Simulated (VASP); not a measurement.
HfO2: relaxation of cell and atoms with LDA

The system is HfO2.

```
Hf O
1.0
     4.81353    0.00000    0.00000
     0.00000    4.81353    0.00000
     0.00000    0.00000    3.20542
Hf O
2 4
Direct
  0.00000 0.00000 0.00000
  0.50000 0.50000 0.50000
  0.19496 0.80504 0.50000
  0.30504 0.30504 0.00000
  0.69496 0.69496 0.00000
  0.80504 0.19496 0.50000
```

```yaml
Program: VASP 6.6.1
Task: relaxation of cell and atoms
Functional: LDA
Potentials_or_basis: VASP PAW LDA potentials, release 64 (Hf_pv, O)
Cutoff: 600 eV
k_mesh: 6 × 6 × 8
Occupations: fermi-dirac, width 0.05 eV
Spin: no spin polarisation
Target_pressure: 5 GPa
Dipole_correction: no
Further_INCAR_settings: ALGO = Normal; EDIFF = 1e-07; IBRION = 2; EDIFFG = -0.01; NSW = 80; ISIF = 3
```

* Relaxed volume: 11.82 Å³/atom
* Relaxed cell: a = 4.734 Å, b = 4.734 Å, c = 3.164 Å, α = 90.00°, β = 90.00°, γ = 90.00°
* Space group after relaxing (to 0.1 Å): P4_2/mnm (No. 136)
* Energy change on relaxing (the run minimises the enthalpy): -2.7 meV/atom
* Ionic steps: 12
* Pressure after relaxing: 5.0 GPa
* Band gap on the k mesh: 3.94 eV

Step by step:
```
step  energy change (eV)  largest force (eV/Å)  pressure (GPa)  volume (Å³)
   1              0.0000                0.0796           -6.22        74.27
   2              0.6230                0.6376           32.34        65.33
   3             -0.0203                0.1165            4.55        71.13
   4             -0.0180                0.1221            4.84        71.05
   5             -0.0159                0.1267            5.08        70.98
   6             -0.0126                0.0710            5.28        70.80
   7             -0.0146                0.0161            5.23        70.85
   8             -0.0190                0.0120            4.71        71.00
   9             -0.0169                0.0140            4.91        70.93
  10             -0.0168                0.0141            4.95        70.92
  11             -0.0168                0.0140            4.94        70.92
  12             -0.0164                0.0012            5.00        70.91
```

Final structure:
```
Hf O
1.0
     4.73409    0.00000    0.00000
     0.00000    4.73409    0.00000
     0.00000    0.00000    3.16396
Hf O
2 4
Direct
  0.00000 0.00000 0.00000
  0.50000 0.50000 0.50000
  0.19520 0.80480 0.50000
  0.30480 0.30480 0.00000
  0.69520 0.69520 0.00000
  0.80480 0.19520 0.50000
```

Levels at points of the mesh, in eV from the valence-band top:
| k point | band 20 | band 21 | band 22 | band 23 | band 24 | band 25 |
| --- | --- | --- | --- | --- | --- | --- |
| (0.00, 0.00, 0.00) | -0.49 | -0.49 | 0.00 | 3.94 | 4.09 | 5.29 |
| (0.50, 0.00, 0.00) | -1.51 | -0.72 | -0.72 | 4.68 | 4.68 | 6.39 |
| (0.50, 0.50, 0.00) | -1.13 | -0.79 | -0.79 | 4.22 | 4.22 | 5.75 |
| (0.00, 0.00, 0.50) | -2.04 | -0.95 | -0.95 | 5.74 | 5.74 | 6.19 |
| (0.50, 0.00, 0.50) | -1.77 | -0.98 | -0.98 | 4.14 | 4.14 | 6.48 |
| (0.50, 0.50, 0.50) | -1.20 | -0.49 | -0.49 | 5.17 | 5.17 | 6.00 |

Wall time 7.3 min on 1 thread of Oxide Virtual Turin-like Processor, on a shared host, peak memory 0.22 GiB.

Caveat: the cell is relaxed towards a set pressure, so the run minimises the enthalpy, not the energy; spin-orbit coupling is left out, which moves the levels of the heavy elements. A k mesh can miss the band edges.
